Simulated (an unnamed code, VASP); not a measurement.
## One calculation of GaAs, two programs

```
CELL_PARAMETERS angstrom
6.74325 0.00000 0.00000
0.00000 6.74325 0.00000
0.00000 0.00000 6.74325
ATOMIC_POSITIONS crystal
Ga 0.50000 0.00000 0.75000
Ga 0.75000 0.50000 0.00000
Ga 0.00000 0.75000 0.50000
Ga 0.50000 0.00000 0.25000
Ga 0.25000 0.50000 0.00000
Ga 0.00000 0.25000 0.50000
As 0.00000 0.50000 0.75000
As 0.75000 0.00000 0.50000
As 0.50000 0.75000 0.00000
As 0.00000 0.50000 0.25000
As 0.25000 0.00000 0.50000
As 0.50000 0.25000 0.00000
```

Alike in both runs: task relaxation of cell and atoms; functional PBE; k mesh 4 × 4 × 4; occupations gaussian, width 0.1 eV; no spin polarisation.

|  | VASP | unnamed code |
| --- | --- | --- |
| version | VASP 6.6.1 | unnamed code |
| potentials or method | VASP PAW PBE potentials, release 64 (Ga_d, As), cutoff 600 eV | scalar-relativistic, plane waves, PAW |
| valence electrons in the cell | 108 | 168 |

|  | VASP | unnamed code | unnamed code less VASP |
| --- | --- | --- | --- |
| relaxed volume (Å³/atom) | 29.70 | 29.63 | -0.062 |
| relaxed cell length with the largest relative difference (Å) | 7.090 | 7.085 | -0.0049 |

VASP's potentials hold 108 valence electrons a cell and the unnamed code's 168, so a difference there can come from the potentials and not from the codes.

Noted on VASP's run: the volume moved by over 15 %.

Cost of the runs:

- unnamed code: 230 s of wall time on 1 thread of an Intel Xeon at 2.5 GHz (Skylake/Cascade Lake), started by `dft run input.yaml --threads 1 --pin off --max-ram 2560MiB --backend cpu --events-out ev --progress --plain --runs-dir out`.

Each run was timed once on a host shared with other jobs, which can slow it. The unnamed code's time covers its whole relaxation, of 5 steps. The unnamed code was a development build.
